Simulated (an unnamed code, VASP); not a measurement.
**One calculation of Ti16Si32B, two programs**

```
Ti Si B
1.0
     4.80813    8.27218    0.00000
     4.80813   -8.27218    0.00000
    -4.80813    0.00000   -8.55598
Ti Si B
16 32 1
Direct
  0.25253 0.25310 0.99696
  0.37718 0.12738 0.24988
  0.24954 0.25911 0.49723
  0.37659 0.12881 0.75064
  0.25212 0.75437 0.00083
  0.37231 0.62377 0.25376
  0.25030 0.74504 0.49721
  0.37892 0.63114 0.75526
  0.74700 0.25086 0.99695
  0.88401 0.13704 0.25371
  0.74897 0.25297 0.50036
  0.87551 0.12773 0.74842
  0.75126 0.75347 0.00076
  0.87528 0.62952 0.24987
  0.75394 0.75433 0.50031
  0.87582 0.62809 0.74915
  0.41916 0.08476 0.99941
  0.08443 0.41621 0.99975
  0.03156 0.46829 0.23083
  0.20175 0.26958 0.23084
  0.41728 0.08478 0.50029
  0.06499 0.41920 0.52118
  0.03842 0.45895 0.76085
  0.20677 0.29792 0.74858
  0.41794 0.58569 0.00243
  0.08375 0.91980 0.99905
  0.04234 0.95840 0.25011
  0.21037 0.79873 0.25011
  0.45865 0.60859 0.52106
  0.08553 0.92248 0.50028
  0.04680 0.96124 0.75034
  0.20948 0.79513 0.74974
  0.91789 0.09056 0.99971
  0.58287 0.42161 0.99941
  0.54464 0.46034 0.24876
  0.70671 0.29545 0.24883
  0.91844 0.08305 0.49950
  0.58212 0.42056 0.49863
  0.54288 0.46158 0.74970
  0.70607 0.29613 0.75030
  0.91799 0.58629 0.99908
  0.58702 0.92371 0.00248
  0.54538 0.95955 0.25022
  0.70739 0.79764 0.25015
  0.91906 0.58514 0.49871
  0.58366 0.92344 0.49955
  0.54435 0.95765 0.74859
  0.72489 0.80890 0.76074
  0.19369 0.44601 0.38497
```

Alike in both runs: task single point; functional PBE; k mesh 4 × 4 × 3; occupations methfessel-paxton of order 1, width 0.1 eV; no spin polarisation.

```csv
,VASP,unnamed code
version,VASP 6.6.1,unnamed code
potentials or method,"VASP PAW PBE potentials, release 64 (Ti_sv, Si, B)",plane-wave PAW DFT
plane-wave cutoff (eV),520,420
valence electrons in the cell,323,323
```

VASP gave:

| Property | Result |
| --- | --- |
| rms of the force components (eV/Å) | 0.046 |

Question: Which values does the unnamed code return?

Answer: rms of the force components (eV/Å): 0.045.

The functional is the same, so the differences come from potentials, cutoffs and numerics.

How long it took:

|  | VASP | unnamed code |
| --- | --- | --- |
| wall time | not given | 47 s |
| run on | 1 MPI rank | 8 threads |
| processor | AMD EPYC 7R13 (Zen 3) | Intel Xeon Platinum 8488C (Sapphire Rapids) |
| GPUs | 1 NVIDIA H100 GPU | none |
| launch command | `mpirun -np 1 vasp_std > vasp.out` | `dft run input.yaml --threads 8 --pin off --max-ram 18841MiB --backend cpu --events-out ev --progress --plain --runs-dir out` |

Each run was timed once on a host shared with other jobs, which can slow it. A run may also have computed things that aren't shown. The unnamed code was a development build.
